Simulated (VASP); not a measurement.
# LiNbO3 (R3c) in VASP: relaxation of the atoms with PBE

Aim: the relaxation of the atoms of LiNbO3 with PBE.

Everything below comes from runs of VASP 6.6.1. Logs are shortened: lines on timing, memory, paths and dates and some standing lists are left out, and cuts for length are marked.

**1. The cell of the first run**

The structure is trigonal, space group R3c (No. 161). Conventional cell: a = 5.190 Å, b = 5.190 Å, c = 14.017 Å, α = 90.00°, β = 90.00°, γ = 120.00°. Within 2.8 Å of Li (site symmetry 3) lie 6 O at 2.08 to 2.27 Å. Within 2.5 Å of Nb (site symmetry 3) lie 6 O at 1.88 to 2.16 Å. O (site symmetry 1) has 2 Nb at 1.88 to 2.16 Å and 2 Li at 2.08 to 2.27 Å within 2.5 Å.

**2. Relaxation of the atoms, PBE**

The input, INCAR:

```
SYSTEM = LiNbO3
  PREC = Accurate
  ENCUT = 520
  EDIFF = 1E-6
  ISMEAR = 0
  SIGMA = 0.01
  LREAL = Auto
  LASPH = .True.
  NELM = 100
  ALGO = Normal
  ISIF = 2
  LWAVE = .False.
  LCHARG = .False.
  GGA = PE
  IBRION = 2
  NSW = 100
  EDIFFG = -0.03
  ISYM = 0
```

The input, KPOINTS:

```
Automatic mesh
0
Gamma
  3 3 1
  0 0 0
```

The input, POSCAR:

```
LiNbO3
1.0
   -2.5949501367      4.4945854767      0.0000000000
   -5.1899002700      0.0000000000      0.0000000000
   -5.1899002700      2.9963903200      9.3444465000
Li Nb O
4 4 12
Direct
    0.2816417100      0.2816417100      0.0775374300
    0.7816417100      0.7816417100      0.3275374300
    0.2816417100      0.2816417100      0.5775374300
    0.7816417100      0.7816417100      0.8275374300
    0.0005179900      0.0005179900      0.4992230200
    0.5005179900      0.5005179900      0.2492230200
    0.0005179900      0.0005179900      0.9992230200
    0.5005179900      0.5005179900      0.7492230200
    0.1104886800      0.7210941100      0.4051723500
    0.7210941100      0.3580725000      0.4051723500
    0.3580725000      0.1104886800      0.4051723500
    0.2210941100      0.6104886800      0.1551723500
    0.8580725000      0.2210941100      0.1551723500
    0.6104886800      0.8580725000      0.1551723500
    0.1104886800      0.7210941100      0.9051723500
    0.7210941100      0.3580725000      0.9051723500
    0.3580725000      0.1104886800      0.9051723500
    0.2210941100      0.6104886800      0.6551723500
    0.8580725000      0.2210941100      0.6551723500
    0.6104886800      0.8580725000      0.6551723500
```

Potentials or basis: VASP PAW PBE potentials, release 64 (Li_sv, Nb_sv, O).

The run is started by

```
> cat potpaw_PBE.64/Li_sv/POTCAR potpaw_PBE.64/Nb_sv/POTCAR potpaw_PBE.64/O/POTCAR > POTCAR
> mpirun -np 1 vasp_std > vasp.out
```

OUTCAR:

```text
SYSTEM = LiNbO3
   PREC = Accurate
   ENCUT = 520
   EDIFF = 1E-6
   ISMEAR = 0
   LREAL = Auto
   LASPH = .True.
   NELM = 100
   ISIF = 2
   GGA = PE
   IBRION = 2
   NSW = 100
   EDIFFG = -0.03
   ISYM = 0

 ion  position               nearest neighbor table
   1  0.282  0.282  0.078-  14 2.08  12 2.08  13 2.08  16 2.27  17 2.27  15 2.27
   2  0.782  0.782  0.328-  11 2.08  10 2.08   9 2.08  12 2.27  13 2.27  14 2.27
   3  0.282  0.282  0.578-  20 2.08  18 2.08  19 2.08  10 2.27  11 2.27   9 2.27
   4  0.782  0.782  0.828-  17 2.08  16 2.08  15 2.08  18 2.27  19 2.27  20 2.27
   5  0.001  0.001  0.499-  11 1.88  10 1.88   9 1.88  19 2.16  18 2.16  20 2.16
   6  0.501  0.501  0.249-  14 1.88  13 1.88  12 1.88  10 2.16   9 2.16  11 2.16
   7  0.001  0.001  0.999-  17 1.88  16 1.88  15 1.88  13 2.16  12 2.16  14 2.16
   8  0.501  0.501  0.749-  20 1.88  19 1.88  18 1.88  16 2.16  15 2.16  17 2.16
   9  0.110  0.721  0.405-   5 1.88   2 2.08   6 2.16   3 2.27
  10  0.721  0.358  0.405-   5 1.88   2 2.08   6 2.16   3 2.27
  11  0.358  0.110  0.405-   5 1.88   2 2.08   6 2.16   3 2.27
  12  0.221  0.610  0.155-   6 1.88   1 2.08   7 2.16   2 2.27
  13  0.858  0.221  0.155-   6 1.88   1 2.08   7 2.16   2 2.27
  14  0.610  0.858  0.155-   6 1.88   1 2.08   7 2.16   2 2.27
  15  0.110  0.721  0.905-   7 1.88   4 2.08   8 2.16   1 2.27
  16  0.721  0.358  0.905-   7 1.88   4 2.08   8 2.16   1 2.27
  17  0.358  0.110  0.905-   7 1.88   4 2.08   8 2.16   1 2.27
  18  0.221  0.610  0.655-   8 1.88   3 2.08   5 2.16   4 2.27
  19  0.858  0.221  0.655-   8 1.88   3 2.08   5 2.16   4 2.27
  20  0.610  0.858  0.655-   8 1.88   3 2.08   5 2.16   4 2.27

IMPORTANT INFORMATION: All symmetrisations will be switched off!
NOSYMM: (Re-)initialisation of all symmetry stuff for point group C_1.

----------------------------------------------------------------------------------------

                                     Primitive cell

  volume of cell :     217.9728

  direct lattice vectors                    reciprocal lattice vectors
    -2.594950137  4.494585477  0.000000000     0.000000000  0.222489928 -0.071343623
    -5.189900270  0.000000000  0.000000000    -0.192681930 -0.111244964 -0.071343623
    -5.189900270  2.996390320  9.344446500     0.000000000  0.000000000  0.107015434

  length of vectors
     5.189900271  5.189900270 11.100995458     0.233648627  0.233648627  0.107015434

  position of ions in fractional coordinates (direct lattice)
     0.281641710  0.281641710  0.077537430
     0.781641710  0.781641710  0.327537430
     0.281641710  0.281641710  0.577537430
     0.781641710  0.781641710  0.827537430
     0.000517990  0.000517990  0.499223020
     0.500517990  0.500517990  0.249223020
[... 12 lines left out ...]
     0.858072500  0.221094110  0.655172350
     0.610488680  0.858072500  0.655172350

  ion indices of the primitive-cell ions
   primitive index   ion index
                 1           1
                 2           2
                 3           3
                 4           4
                 5           5
                 6           6
[... 12 lines left out ...]
                19          19
                20          20

----------------------------------------------------------------------------------------

 KPOINTS: Automatic mesh

Automatic generation of k-mesh.
 Grid dimensions read from file:
 generate k-points for:    3    3    1

 Generating k-lattice:

  Cartesian coordinates                     Fractional coordinates (reciprocal lattice)
     0.000000000  0.074163309 -0.023781208     0.333333333  0.000000000  0.000000000
    -0.064227310 -0.037081655 -0.023781208    -0.000000000  0.333333333 -0.000000000
     0.000000000  0.000000000  0.107015434     0.000000000  0.000000000  1.000000000

  Length of vectors
     0.077882876  0.077882876  0.107015434

  Shift w.r.t. Gamma in fractional coordinates (k-lattice)
     0.000000000  0.000000000  0.000000000

 -----------------------------------------------------------------------------
|                                                                             |
|           W    W    AA    RRRRR   N    N  II  N    N   GGGG   !!!           |
|           W    W   A  A   R    R  NN   N  II  NN   N  G    G  !!!           |
|           W    W  A    A  R    R  N N  N  II  N N  N  G       !!!           |
|           W WW W  AAAAAA  RRRRR   N  N N  II  N  N N  G  GGG   !            |
|           WW  WW  A    A  R   R   N   NN  II  N   NN  G    G                |
|           W    W  A    A  R    R  N    N  II  N    N   GGGG   !!!           |
|                                                                             |
|     Your reciprocal lattice and k-lattice belong to different lattice       |
|     classes:                                                                |
|                                                                             |
|        The reciprocal lattice is rhombohedral (trigonal),                   |
|        whereas your k-lattice is base-centered monoclinic.                  |
|                                                                             |
|     Results are often still useful ...                                      |
|                                                                             |
 -----------------------------------------------------------------------------

 WARNING: IBZKPT: internal override: KBLOWUP is changed to .FALSE.
      ... skipping the blow-up phase ...

 Subroutine IBZKPT returns following result:
 ===========================================

 Found      5 irreducible k-points:

 Following reciprocal coordinates:
            Coordinates               Weight
  0.000000  0.000000  0.000000      1.000000
  0.333333  0.000000  0.000000      2.000000
  0.000000  0.333333  0.000000      2.000000
  0.333333  0.333333  0.000000      2.000000
 -0.333333  0.333333  0.000000      2.000000
   k-points           NKPTS =      5   k-points in BZ     NKDIM =      5   number of bands    NBANDS=     81
   number of dos      NEDOS =    301   number of ions     NIONS =     20
   total plane-waves  NPLWV = 134400
   dimension x,y,z NGX =    40 NGY =   40 NGZ =   84
   dimension x,y,z NGXF=    80 NGYF=   80 NGZF=  168
   ions per type =               4   4  12
   NGX,Y,Z   is equivalent  to a cutoff of  12.81, 12.81, 12.58 a.u.
   NGXF,Y,Z  is equivalent  to a cutoff of  25.63, 25.63, 25.16 a.u.
 SYSTEM =  LiNbO3
   PREC   = accura    normal or accurate (medium, high low for compatibility)
   ISTART =      0    job   : 0-new  1-cont  2-samecut
   ICHARG =      2    charge: 1-file 2-atom 10-const
   ISPIN  =      1    spin polarized calculation?
   LNONCOLLINEAR =      F non collinear calculations
   LSORBIT =      F    spin-orbit coupling
   LASPH  =      T    aspherical Exc in radial PAW
   ENCUT  =  520.0 eV  38.22 Ry    6.18 a.u.   9.65  9.65 20.64*2*pi/ulx,y,z
   NELM   =    100;   NELMIN=  2; NELMDL= -5     # of ELM steps
   EDIFF  = 0.1E-05   stopping-criterion for ELM
   LREAL  =      T    real-space projection
   EDIFFG = -.3E-01   stopping-criterion for IOM
   NSW    =    100    number of steps for IOM
   IBRION =      2    ionic relax: 0-MD 1-quasi-New 2-CG
   NFREE  =      1    steps in history (QN), initial steepest desc. (CG)
   ISIF   =      2    stress and relaxation
   ISYM   =      0    0-nonsym 1-usesym 2-fastsym
   POTIM  = 0.5000    time-step for ionic-motion
   TEBEG  =    0.0;   TEEND  =   0.0 temperature during run
   PSTRESS=    0.0 pullay stress
   NELECT =     136.0000    total number of electrons
   NUPDOWN=      -1.0000    fix difference up-down
   EMIN   =  10.00;   EMAX   =-10.00  energy-range for DOS
   EFERMI =   0.00;   METHOD = LEGACY
   ISMEAR =     0;   SIGMA  =   0.01  broadening in eV -4-tet -1-fermi 0-gaus
   EFERMI_NEDOS =   21; number of points for ismear=-14 and -15
   IALGO  =     38    algorithm
   IMIX   =      4    mixing-type and parameters
     AMIX     =   0.40;   BMIX     =  1.00
     AMIX_MAG =   1.60;   BMIX_MAG =  1.00
  volume/ion in A,a.u.               =      10.90        73.55
  Fermi-wavevector in a.u.,A,eV,Ry     =   1.398901  2.643540 26.625577  1.956925
  Thomas-Fermi vector in A             =   2.522014
   LORBIT       =      0    0 simple, 1 ext, 2 COOP (PROOUT), +10 PAW based schemes
   GGA     = PE    functional components
   LHFCALC =     F    Hartree Fock is set to
   AEXX    =    0.0000 exact exchange contribution
   IVDW    =     0    specifies the selected vdW correction
   LEPSILON=     F    determine dielectric tensor
   LRPA    =     F    only Hartree local field effects (RPA)
 conjugate gradient relaxation of ions
 non-spin polarized calculation
 Gauss-broadening in eV      SIGMA  =   0.01
  energy-cutoff  :      520.00
  volume of cell :      217.97
 maximum number of plane-waves:      5909
 NGX is ok and might be reduce to    40

 number of electron     135.9999975 magnetization

 Free energy of the ion-electron system (eV)
  ---------------------------------------------------
  ext. energy  EPLUGINS =         0.00000000
  ---------------------------------------------------
  free energy    TOTEN  =      -160.06298435 eV

  energy without entropy =     -160.06298435  energy(sigma->0) =     -160.06298435

 E-fermi :   3.4611     XC(G=0): -10.6663

 val. band max:        3.3197114650   @ k =   0.0000   0.0000   0.0000
 cond. band min:       6.8983747906   @ k =  -0.3333   0.3333   0.0000
 fundamental gap:      3.5786633256
 Fermi energy:         3.4610827936

 k-point     1 :       0.0000    0.0000    0.0000
  band No.  band energies     occupation
      1     -50.9146      2.00000
      2     -50.9080      2.00000
      3     -50.9080      2.00000
      4     -50.9013      2.00000
      5     -39.3451      2.00000
      6     -39.3440      2.00000
[... 72 lines left out ...]
     79       8.3921      0.00000
     80       8.5148      0.00000

 k-point     2 :       0.3333    0.0000    0.0000
  band No.  band energies     occupation
      1     -50.9113      2.00000
      2     -50.9099      2.00000
      3     -50.9060      2.00000
      4     -50.9046      2.00000
      5     -39.3445      2.00000
      6     -39.3443      2.00000
[... 72 lines left out ...]
     79       8.4626      0.00000
     80       8.5899      0.00000

 k-point     3 :       0.0000    0.3333    0.0000
  band No.  band energies     occupation
      1     -50.9113      2.00000
      2     -50.9099      2.00000
      3     -50.9060      2.00000
      4     -50.9046      2.00000
      5     -39.3445      2.00000
      6     -39.3443      2.00000
[... 72 lines left out ...]
     79       8.4626      0.00000
     80       8.5899      0.00000

 k-point     4 :       0.3333    0.3333    0.0000
  band No.  band energies     occupation
      1     -50.9113      2.00000
      2     -50.9099      2.00000
      3     -50.9060      2.00000
      4     -50.9046      2.00000
      5     -39.3445      2.00000
      6     -39.3443      2.00000
[... 72 lines left out ...]
     79       8.4380      0.00000
     80       8.6135      0.00000

 k-point     5 :      -0.3333    0.3333    0.0000
  band No.  band energies     occupation
      1     -50.9080      2.00000
      2     -50.9080      2.00000
      3     -50.9079      2.00000
      4     -50.9079      2.00000
      5     -39.3440      2.00000
      6     -39.3440      2.00000
[... 72 lines left out ...]
     79       8.3938      0.00000
     80       8.4796      0.00000
 [bands above 80 left out]

------------------------ aborting loop because EDIFF is reached ----------------------------------------

  FORCE on cell =-STRESS in cart. coord.  units (eV):
  Direction    XX          YY          ZZ          XY          YZ          ZX
  --------------------------------------------------------------------------------------
  -------------------------------------------------------------------------------------
  Total       -0.4466176     -0.4684321     -0.3099716     -0.0188946      0.0242142     -0.0418347
  in kB       -3.2827985     -3.4431422     -2.2784012     -0.1388820      0.1779831     -0.3075000
  external PRESSURE =      -3.0014473 kB  Pullay stress =       0.0000000 kB

 VOLUME and BASIS-vectors are now :
 -----------------------------------------------------------------------------
  energy-cutoff  :      520.00
  volume of cell :      217.97
      direct lattice vectors                 reciprocal lattice vectors
    -2.594950137  4.494585477  0.000000000     0.000000000  0.222489928 -0.071343623
    -5.189900270  0.000000000  0.000000000    -0.192681930 -0.111244964 -0.071343623
    -5.189900270  2.996390320  9.344446500     0.000000000  0.000000000  0.107015434

 POSITION                                       TOTAL-FORCE (eV/Angst)
 -----------------------------------------------------------------------------------
     -2.59495      1.49820      0.72454        -0.002968     -0.001189     -0.004343
     -7.78485      4.49459      3.06066        -0.000468      0.003169     -0.004320
     -5.18990      2.99639      5.39677        -0.002958     -0.001190     -0.004313
    -10.37980      5.99278      7.73288        -0.000456      0.003145     -0.004344
     -2.59495      1.49820      4.66496         0.006037     -0.015812     -0.000079
     -5.18990      2.99639      2.32885         0.016684      0.002618     -0.000091
[... 12 lines left out ...]
     -6.77439      5.81983      6.12222        -0.002358     -0.004803      0.006276
     -9.43778      4.70705      6.12222         0.000278      0.012560     -0.011467
 -----------------------------------------------------------------------------------
    total drift:                                0.021117     -0.012149      0.020234

  FREE ENERGIE OF THE ION-ELECTRON SYSTEM (eV)
  ---------------------------------------------------
  free  energy   TOTEN  =      -160.0629843464 eV

  energy  without entropy=     -160.0629843464  energy(sigma->0) =     -160.06298435

 reached required accuracy - stopping structural energy minimisation
```

Run time: 6.7 min. Hardware: 1 thread of Intel Xeon 8481C, shared host; peak memory 0.37 GiB.

Results:

| Item | Value |
| --- | --- |
| Free energy | -160.0630 eV |
| Largest force after relaxing | 0.017 eV/Å |
| Band gap on the k mesh | 3.58 eV |

Forces in eV/Å, atoms in the order of the input:
```
Li  -0.003 -0.001 -0.004
Li   0.000  0.003 -0.004
Li  -0.003 -0.001 -0.004
Li   0.000  0.003 -0.004
Nb   0.006 -0.016  0.000
Nb   0.017  0.003  0.000
Nb   0.006 -0.016  0.000
Nb   0.017  0.003  0.000
O   -0.004  0.005  0.010
O    0.003  0.004  0.006
O   -0.011 -0.007 -0.011
O   -0.006  0.001  0.010
O   -0.002 -0.005  0.006
O    0.000  0.013 -0.011
O   -0.004  0.005  0.010
O    0.003  0.004  0.006
O   -0.011 -0.007 -0.011
O   -0.006  0.001  0.010
O   -0.002 -0.005  0.006
O    0.000  0.013 -0.011
```

Final structure:
```xyz
20
Lattice="-2.5950 4.4946 0.0000 -5.1899 0.0000 0.0000 -5.1899 2.9964 9.3444" Properties=species:S:1:pos:R:3 pbc="T T T"
Li   -2.5949    1.4982    0.7245
Li   -7.7848    4.4946    3.0607
Li   -5.1899    2.9964    5.3968
Li  -10.3798    5.9928    7.7329
Nb   -2.5949    1.4982    4.6650
Nb   -5.1899    2.9964    2.3289
Nb   -5.1899    2.9964    9.3372
Nb   -7.7849    4.4946    7.0011
O    -6.1319    1.7107    3.7861
O    -5.8324    4.4551    3.7861
O    -3.6054    2.8234    3.7861
O    -4.5474    1.4587    1.4500
O    -4.1794    4.3216    1.4500
O    -6.8428    3.2089    1.4500
O    -8.7269    3.2088    8.4583
O    -8.4273    5.9533    8.4583
O    -6.2004    4.3216    8.4583
O    -7.1424    2.9569    6.1222
O    -6.7744    5.8198    6.1222
O    -9.4378    4.7070    6.1222
```

Levels at points of the mesh, in eV from the valence-band top:
```tsv
k point	band 65	band 66	band 67	band 68	band 69	band 70	band 71	band 72
(0.00, 0.00, 0.00)	-0.31	-0.31	0.00	0.00	3.58	3.58	4.04	4.55
```

Caveat: the k points lie up to 0.67 Å⁻¹ apart; the cutoff is under 1.25 times the usual one of these potentials, so pressure, stress and relaxed cells hold a basis-set (Pulay) error; the relaxation stopped at its first step, so nothing moved.
